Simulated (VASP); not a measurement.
Input of a VASP 6.6.1 run:

Contents of INCAR:

```
ALGO     = Fast           # electronic algorithm
EDIFF    = 1E-6           # SCF threshold, eV
ENCUT    = 520            # plane-wave cutoff, eV
GGA      = PS             # functional
ISIF     = 2              # what is computed and relaxed
ISMEAR   = 0              # smearing method
LASPH    = T              # aspherical terms in the spheres
LCHARG   = T              # write CHGCAR
LELF     = T              # ELF
LREAL    = F              # projectors in reciprocal space
LVHAR    = T            
LWAVE    = F              # write WAVECAR
NBANDS   = 10             # bands
NELM     = 100            # most SCF steps
PREC     = Accurate       # precision mode
SIGMA    = 0.15           # smearing width, eV
```

Contents of KPOINTS:

```
k-points
0
Gamma
  20 20 20
```

Contents of POSCAR:

```
Re
1.0
   -0.0197500000      1.9750000000      1.9750000000
    1.9750000000     -0.0197500000      1.9750000000
    1.9552500000      1.9552500000      0.0000000000
Re
1
Direct
    0.0000000000      0.0000000000      0.0000000000
```

Potentials or basis: VASP PAW PBE potentials, release 64 (Re).

Launch:

```console
$ cat potpaw_PBE.64/Re/POTCAR > POTCAR
$ mpirun -np 1 vasp_std > vasp.out
```

Question: Estimate the pressure.

Answer: -18.9 GPa.

Question: What does it give for the band gap on the k mesh?

Answer: Zero (an odd number of electrons rules out a gap without spin polarisation).

Stress tensor (GPa, compression positive):
```
-18.85   3.95   0.00
  3.95 -18.85   0.00
  0.00   0.00 -19.01
```

Caveat: the cell differs from its parent crystal (strain -0.0200 x Voigt [0, 0, 0, 0, 0, 1]); the cell stands under tension; the PAW data sets were made with another functional, which shifts forces and pressure a little; spin-orbit coupling is left out, which moves the levels of the heavy elements.

The PBEsol single point behind this took 71 s on one MPI rank of Intel Xeon 6975P-C (Granite Rapids). The host was shared with other jobs, which can slow a run.
